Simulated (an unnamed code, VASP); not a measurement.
# TaAlMo3: VASP beside the unnamed code

Contents of INCAR:

```
ALGO = Fast ; EDIFF = 1E-7
EDIFFG = -0.01 ; ENCUT = 600
GGA = PE ; IBRION = 2
ISIF = 3 ; ISMEAR = 0
LASPH = T ; LCHARG = F
LREAL = F ; LWAVE = F
NELM = 80 ; NSW = 100
PREC = Accurate ; SIGMA = 0.1
```

File KPOINTS:

```
k-points
0
Gamma
  12 12 12
```

Contents of POSCAR:

```
TaAlMo3
1.0
    2.2674700075      1.3091244192      4.5444182771
   -2.2674700075      1.3091244192      4.5444182771
    0.0000000000     -2.6182488384      4.5444182771
Ta Al Mo
1 1 3
Direct
    0.0953826647      0.0953826647      0.0953826647
    0.5032316319      0.5032316319      0.5032316319
    0.9007582277      0.9007582277      0.9007582277
    0.2942635529      0.2942635529      0.2942635529
    0.7069852355      0.7069852355      0.7069852355
```

Input for the unnamed code:

```yaml
crystal:
  lattice:
    - [2.2674700075, 1.3091244192, 4.5444182771]
    - [-2.2674700075, 1.3091244192, 4.5444182771]
    - [0.0, -2.6182488384, 4.5444182771]
  atoms:
    - { symbol: Ta, position: [0.0953826647, 0.0953826647, 0.0953826647] }
    - { symbol: Al, position: [0.5032316319, 0.5032316319, 0.5032316319] }
    - { symbol: Mo, position: [0.9007582277, 0.9007582277, 0.9007582277] }
    - { symbol: Mo, position: [0.2942635529, 0.2942635529, 0.2942635529] }
    - { symbol: Mo, position: [0.7069852355, 0.7069852355, 0.7069852355] }
basis:
  ecutwfc: 420
kpoints:
  mp_grid: { grid: [12, 12, 12] }
hamiltonian:
  xc: pbe
scf:
  occupations: { method: gaussian, width: 0.1 }
output:
  forces: true
  stress: true
  eigenvalues: true
relax:
  adjacent_minimum: "off"
  f_tol: 0.01
  max_steps: 80
  cell: { stress_tol: 0.05 }
```

Change from the starting cell: the structure that the rattled cell fell into.

Alike in both runs: task relaxation of cell and atoms; functional PBE; k mesh 12 × 12 × 12; occupations gaussian, width 0.1 eV; no spin polarisation.

|  | VASP | unnamed code |
| --- | --- | --- |
| version | VASP 6.6.1 | unnamed code |
| potentials or method | VASP PAW PBE potentials, release 64 (Ta_pv, Al, Mo_sv) | scalar-relativistic, plane waves, PAW |
| plane-wave cutoff (eV) | 600 | 420 |
| valence electrons in the cell | 56 | 58 |

The unnamed code gave:

- gap on the k mesh at the Fermi level, each at its own relaxed structure (eV): none
- relaxed volume (Å³/atom): 16.16
- relaxed length of the cell vector where the two differ most in proportion (Å): 5.241

**Question.** Estimate VASP's values.

**Answer.** gap on the k mesh at the Fermi level, each at its own relaxed structure (eV): none; relaxed volume (Å³/atom): 16.18; relaxed length of the cell vector where the two differ most in proportion (Å): 5.243.

A gap of «none» marks a metal or a gap that the smearing closes. VASP's potentials hold 56 valence electrons a cell and the unnamed code's 58, so a difference there can come from the potentials and not from the codes.

Spin-orbit coupling is off throughout.

Cost of the runs:

|  | VASP | unnamed code |
| --- | --- | --- |
| wall time | not given | 119 s |
| run on | 1 core | 1 thread |
| processor | virtual AMD Turin | Intel Xeon 6975P-C (Granite Rapids) |
| launch command | `mpirun -np 1 vasp_std > vasp.out` | `dft run input.yaml --threads 1 --pin off --max-ram 2560MiB --backend cpu --events-out ev --progress --plain --runs-dir out` |

Each time is that of a single run on a host shared with other jobs, which can slow it. The unnamed code's time covers its whole relaxation, of 5 steps. The unnamed code was a development build. These times show the scale of the cost.
